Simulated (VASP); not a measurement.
# Ge (Fd-3m) in VASP: notebook

Ge is run at these levels: PBE; tasks: single point, relaxation of cell and atoms.

All numbers are computed with VASP 6.6.1; they aren't measurements. Logs are shortened: lines on timing, memory, paths and dates and some standing lists are left out, and cuts for length are marked.

## 1. The cell of the first run

The structure is cubic, space group Fd-3m (No. 227). The conventional cell has a = 5.761 Å, b = 5.761 Å, c = 5.761 Å, α = 90.00°, β = 90.00°, γ = 90.00°. Ge (site symmetry -43m) has 4 Ge at 2.49 Å within 3.3 Å.

## 2. Single point, PBE

Contents of INCAR:

```
SYSTEM = Ge
  PREC = Accurate
  ENCUT = 520
  EDIFF = 1E-6
  ISMEAR = 0
  SIGMA = 0.1
  LREAL = .False.
  LASPH = .True.
  NELM = 60
  ALGO = Normal
  ISIF = 2
  LWAVE = .False.
  LCHARG = .False.
  GGA = PE
  NBANDS = 21
```

Contents of KPOINTS:

```
regular mesh
0
Gamma
  12 12 12
  0 0 0
```

Contents of POSCAR:

```
Ge
1.0
    0.0000000000      2.8806361300      2.8806361300
    2.8806361300      0.0000000000      2.8806361300
    2.8806361300      2.8806361300      0.0000000000
Ge
2
Direct
    0.0000000000      0.0000000000      0.0000000000
    0.2500000000      0.2500000000      0.2500000000
```

Potentials or basis: VASP PAW PBE potentials, release 64 (Ge_d).

Run with:

```
cat potpaw_PBE.64/Ge_d/POTCAR > POTCAR
mpirun -np 1 vasp_std > vasp.out
```

OUTCAR:

```text
SYSTEM = Ge
   PREC = Accurate
   ENCUT = 520
   EDIFF = 1E-6
   ISMEAR = 0
   LREAL = .False.
   LASPH = .True.
   NELM = 60
   ISIF = 2
   GGA = PE

 ion  position               nearest neighbor table
   1  0.000  0.000  0.000-   2 2.49   2 2.49   2 2.49   2 2.49
   2  0.250  0.250  0.250-   1 2.49   1 2.49   1 2.49   1 2.49

  LATTYP: Found a face centered cubic cell.
 ALAT       =     5.7612722600

  Lattice vectors:

 A1 = (   0.0000000000,   2.8806361300,   2.8806361300)
 A2 = (   2.8806361300,   0.0000000000,   2.8806361300)
 A3 = (   2.8806361300,   2.8806361300,   0.0000000000)

Analysis of symmetry for initial positions (statically):
=====================================================================
 Subroutine PRICEL returns:
 Original cell was already a primitive cell.

 Routine SETGRP: Setting up the symmetry group for a
 face centered cubic supercell.

 Subroutine GETGRP returns: Found 48 space group operations
 (whereof 24 operations were pure point group operations)
 out of a pool of 48 trial point group operations.

The static configuration has the point symmetry T_d .
 The point group associated with its full space group is O_h .

Analysis of symmetry for dynamics (positions and initial velocities):
=====================================================================
 Subroutine PRICEL returns:
 Original cell was already a primitive cell.

 Routine SETGRP: Setting up the symmetry group for a
 face centered cubic supercell.

 Subroutine GETGRP returns: Found 48 space group operations
 (whereof 24 operations were pure point group operations)
 out of a pool of 48 trial point group operations.

The dynamic configuration has the point symmetry T_d .
 The point group associated with its full space group is O_h .

 Subroutine INISYM returns: Found 48 space group operations
 (whereof 24 operations are pure point group operations),
 and found     1 'primitive' translations

----------------------------------------------------------------------------------------

                                     Primitive cell

  volume of cell :      47.8074

  direct lattice vectors                    reciprocal lattice vectors
     0.000000000  2.880636130  2.880636130    -0.173572773  0.173572773  0.173572773
     2.880636130  0.000000000  2.880636130     0.173572773 -0.173572773  0.173572773
     2.880636130  2.880636130  0.000000000     0.173572773  0.173572773 -0.173572773

  length of vectors
     4.073834683  4.073834683  4.073834683     0.300636861  0.300636861  0.300636861

  position of ions in fractional coordinates (direct lattice)
     0.000000000  0.000000000  0.000000000
     0.250000000  0.250000000  0.250000000

  ion indices of the primitive-cell ions
   primitive index   ion index
                 1           1
                 2           2

----------------------------------------------------------------------------------------

 KPOINTS: regular mesh

Automatic generation of k-mesh.
 Grid dimensions read from file:
 generate k-points for:   12   12   12

 Generating k-lattice:

  Cartesian coordinates                     Fractional coordinates (reciprocal lattice)
    -0.014464398  0.014464398  0.014464398     0.083333333  0.000000000  0.000000000
     0.014464398 -0.014464398  0.014464398     0.000000000  0.083333333  0.000000000
     0.014464398  0.014464398 -0.014464398     0.000000000  0.000000000  0.083333333

  Length of vectors
     0.025053072  0.025053072  0.025053072

  Shift w.r.t. Gamma in fractional coordinates (k-lattice)
     0.000000000  0.000000000  0.000000000

 Subroutine IBZKPT returns following result:
 ===========================================

 Found     72 irreducible k-points:

 Following reciprocal coordinates:
            Coordinates               Weight
  0.000000  0.000000  0.000000      1.000000
  0.083333  0.000000  0.000000      8.000000
  0.166667  0.000000  0.000000      8.000000
  0.250000  0.000000  0.000000      8.000000
  0.333333  0.000000  0.000000      8.000000
  0.416667  0.000000  0.000000      8.000000
[... 16 lines left out ...]
  0.500000  0.166667  0.000000     24.000000
 -0.416667  0.166667  0.000000     24.000000
 [... further k-points ...]
   k-points           NKPTS =     72   k-points in BZ     NKDIM =     72   number of bands    NBANDS=     21
   number of dos      NEDOS =    301   number of ions     NIONS =      2
   total plane-waves  NPLWV =  27000
   dimension x,y,z NGX =    30 NGY =   30 NGZ =   30
   dimension x,y,z NGXF=    60 NGYF=   60 NGZF=   60
   ions per type =               2
   NGX,Y,Z   is equivalent  to a cutoff of  12.24, 12.24, 12.24 a.u.
   NGXF,Y,Z  is equivalent  to a cutoff of  24.48, 24.48, 24.48 a.u.
 SYSTEM =  Ge
   PREC   = accura    normal or accurate (medium, high low for compatibility)
   ISTART =      0    job   : 0-new  1-cont  2-samecut
   ICHARG =      2    charge: 1-file 2-atom 10-const
   ISPIN  =      1    spin polarized calculation?
   LNONCOLLINEAR =      F non collinear calculations
   LSORBIT =      F    spin-orbit coupling
   LASPH  =      T    aspherical Exc in radial PAW
   ENCUT  =  520.0 eV  38.22 Ry    6.18 a.u.   7.57  7.57  7.57*2*pi/ulx,y,z
   NELM   =     60;   NELMIN=  2; NELMDL= -5     # of ELM steps
   EDIFF  = 0.1E-05   stopping-criterion for ELM
   LREAL  =      F    real-space projection
   EDIFFG = 0.1E-04   stopping-criterion for IOM
   NSW    =      0    number of steps for IOM
   IBRION =     -1    ionic relax: 0-MD 1-quasi-New 2-CG
   NFREE  =      0    steps in history (QN), initial steepest desc. (CG)
   ISIF   =      2    stress and relaxation
   ISYM   =      2    0-nonsym 1-usesym 2-fastsym
   POTIM  = 0.5000    time-step for ionic-motion
   TEBEG  =    0.0;   TEEND  =   0.0 temperature during run
   PSTRESS=    0.0 pullay stress
   NELECT =      28.0000    total number of electrons
   NUPDOWN=      -1.0000    fix difference up-down
   EMIN   =  10.00;   EMAX   =-10.00  energy-range for DOS
   EFERMI =   0.00;   METHOD = LEGACY
   ISMEAR =     0;   SIGMA  =   0.10  broadening in eV -4-tet -1-fermi 0-gaus
   EFERMI_NEDOS =   21; number of points for ismear=-14 and -15
   IALGO  =     38    algorithm
   IMIX   =      4    mixing-type and parameters
     AMIX     =   0.40;   BMIX     =  1.00
     AMIX_MAG =   1.60;   BMIX_MAG =  1.00
  volume/ion in A,a.u.               =      23.90       161.31
  Fermi-wavevector in a.u.,A,eV,Ry     =   1.369712  2.588379 25.526021  1.876110
  Thomas-Fermi vector in A             =   2.495562
   LORBIT       =      0    0 simple, 1 ext, 2 COOP (PROOUT), +10 PAW based schemes
   GGA     = PE    functional components
   LHFCALC =     F    Hartree Fock is set to
   AEXX    =    0.0000 exact exchange contribution
   IVDW    =     0    specifies the selected vdW correction
   LEPSILON=     F    determine dielectric tensor
   LRPA    =     F    only Hartree local field effects (RPA)
 non-spin polarized calculation
 Gauss-broadening in eV      SIGMA  =   0.10
  energy-cutoff  :      520.00
  volume of cell :       47.81
 maximum number of plane-waves:      1308
   NGX = 15   NGY = 15   NGZ = 15

 number of electron      27.9999979 magnetization

 Free energy of the ion-electron system (eV)
  ---------------------------------------------------
  ext. energy  EPLUGINS =         0.00000000
  ---------------------------------------------------
  free energy    TOTEN  =        -9.03612454 eV

  energy without entropy =       -9.03568056  energy(sigma->0) =       -9.03590255

 E-fermi :   4.4561     XC(G=0):  -9.6697

 val. band max:        4.3223914593   @ k =   0.0833   0.0000   0.0000
 cond. band min:       4.4767396259   @ k =   0.0000   0.0000   0.0000
 fundamental gap:      0.1543481666
 Fermi energy:         4.4560655587

 k-point     1 :       0.0000    0.0000    0.0000
  band No.  band energies     occupation
      1     -20.2692      2.00000
      2     -20.2692      2.00000
      3     -20.2692      2.00000
      4     -20.2370      2.00000
      5     -20.2370      2.00000
      6     -20.0541      2.00000
[... 13 lines left out ...]
     20      13.8153      0.00000
     21      13.8153      0.00000

 k-point     2 :       0.0833    0.0000    0.0000
  band No.  band energies     occupation
      1     -20.2728      2.00000
      2     -20.2728      2.00000
      3     -20.2682      2.00000
      4     -20.2321      2.00000
      5     -20.2321      2.00000
      6     -20.0607      2.00000
[... 13 lines left out ...]
     20      13.2874      0.00000
     21      13.2874      0.00000

 k-point     3 :       0.1667    0.0000    0.0000
  band No.  band energies     occupation
      1     -20.2794      2.00000
      2     -20.2794      2.00000
      3     -20.2654      2.00000
      4     -20.2222      2.00000
      5     -20.2222      2.00000
      6     -20.0700      2.00000
[... 13 lines left out ...]
     20      12.7546      0.00000
     21      12.7546      0.00000

 k-point     4 :       0.2500    0.0000    0.0000
  band No.  band energies     occupation
      1     -20.2849      2.00000
      2     -20.2849      2.00000
      3     -20.2615      2.00000
      4     -20.2126      2.00000
      5     -20.2126      2.00000
      6     -20.0778      2.00000
[... 13 lines left out ...]
     20      12.7246      0.00000
     21      12.7246      0.00000

 k-point     5 :       0.3333    0.0000    0.0000
  band No.  band energies     occupation
      1     -20.2884      2.00000
      2     -20.2884      2.00000
      3     -20.2575      2.00000
      4     -20.2056      2.00000
      5     -20.2056      2.00000
      6     -20.0829      2.00000
[... 13 lines left out ...]
     20      13.3176      0.00000
     21      13.3176      0.00000
[... 382 lines left out ...]
     20      14.0022      0.00000
     21      14.5824      0.00000

 k-point    22 :       0.4167    0.1667    0.0000
  band No.  band energies     occupation
      1     -20.3013      2.00000
      2     -20.2906      2.00000
      3     -20.2482      2.00000
      4     -20.1970      2.00000
      5     -20.1793      2.00000
      6     -20.1222      2.00000
[... 13 lines left out ...]
     20      14.2938      0.00000
     21      15.3957      0.00000

 k-point    23 :       0.5000    0.1667    0.0000
  band No.  band energies     occupation
      1     -20.3048      2.00000
      2     -20.2936      2.00000
      3     -20.2388      2.00000
      4     -20.1894      2.00000
      5     -20.1822      2.00000
      6     -20.1164      2.00000
[... 13 lines left out ...]
     20      15.1340      0.00000
     21      15.4462      0.00000

 k-point    24 :      -0.4167    0.1667    0.0000
  band No.  band energies     occupation
      1     -20.3050      2.00000
      2     -20.2957      2.00000
      3     -20.2340      2.00000
      4     -20.1901      2.00000
      5     -20.1839      2.00000
      6     -20.1048      2.00000
[... 13 lines left out ...]
     20      13.9729      0.00000
     21      14.5865      0.00000

 [... further k-points ...]

------------------------ aborting loop because EDIFF is reached ----------------------------------------

  FORCE on cell =-STRESS in cart. coord.  units (eV):
  Direction    XX          YY          ZZ          XY          YZ          ZX
  --------------------------------------------------------------------------------------
  -------------------------------------------------------------------------------------
  Total       -0.0168063     -0.0168063     -0.0168063      0.0000000      0.0000000      0.0000000
  in kB       -0.5632337     -0.5632337     -0.5632337      0.0000000      0.0000000      0.0000000
  external PRESSURE =      -0.5632337 kB  Pullay stress =       0.0000000 kB

 VOLUME and BASIS-vectors are now :
 -----------------------------------------------------------------------------
  energy-cutoff  :      520.00
  volume of cell :       47.81
      direct lattice vectors                 reciprocal lattice vectors
     0.000000000  2.880636130  2.880636130    -0.173572773  0.173572773  0.173572773
     2.880636130  0.000000000  2.880636130     0.173572773 -0.173572773  0.173572773
     2.880636130  2.880636130  0.000000000     0.173572773  0.173572773 -0.173572773

 POSITION                                       TOTAL-FORCE (eV/Angst)
 -----------------------------------------------------------------------------------
      0.00000      0.00000      0.00000         0.000000      0.000000      0.000000
      1.44032      1.44032      1.44032        -0.000000     -0.000000     -0.000000
 -----------------------------------------------------------------------------------
    total drift:                                0.000000     -0.000000      0.000000

  FREE ENERGIE OF THE ION-ELECTRON SYSTEM (eV)
  ---------------------------------------------------
  free  energy   TOTEN  =        -9.0361245377 eV

  energy  without entropy=       -9.0356805617  energy(sigma->0) =       -9.03590255
```

Wall time 31 s (1 thread of AMD EPYC 9R45 (Zen 5), shared host); peak memory 0.17 GiB.

What came out:

```
Free energy            : -9.0361 eV
Pressure               : -0.1 GPa
Band gap on the k mesh : zero (filled and empty bands touch)
```

Levels at points of the mesh, in eV from the Fermi level:
| k point | band 10 | band 11 | band 12 | band 13 | band 14 | band 15 | band 16 | band 17 | band 18 | band 19 |
| --- | --- | --- | --- | --- | --- | --- | --- | --- | --- | --- |
| (0.00, 0.00, 0.00) | -24.50 | -12.35 | -0.43 | 0.02 | 0.02 | 0.02 | 2.55 | 2.55 | 2.55 | 6.32 |
| (0.50, 0.00, 0.00) | -24.48 | -10.39 | -7.34 | -1.30 | -1.30 | 0.05 | 3.74 | 3.74 | 7.12 | 10.25 |
| (0.50, 0.50, 0.00) | -24.46 | -8.67 | -8.67 | -2.87 | -2.87 | 0.84 | 0.84 | 9.09 | 9.09 | 11.10 |

Caveat: semilocal functionals underestimate gaps, so a narrow gap can read as zero.

(Part 1 of 2 ends here.)
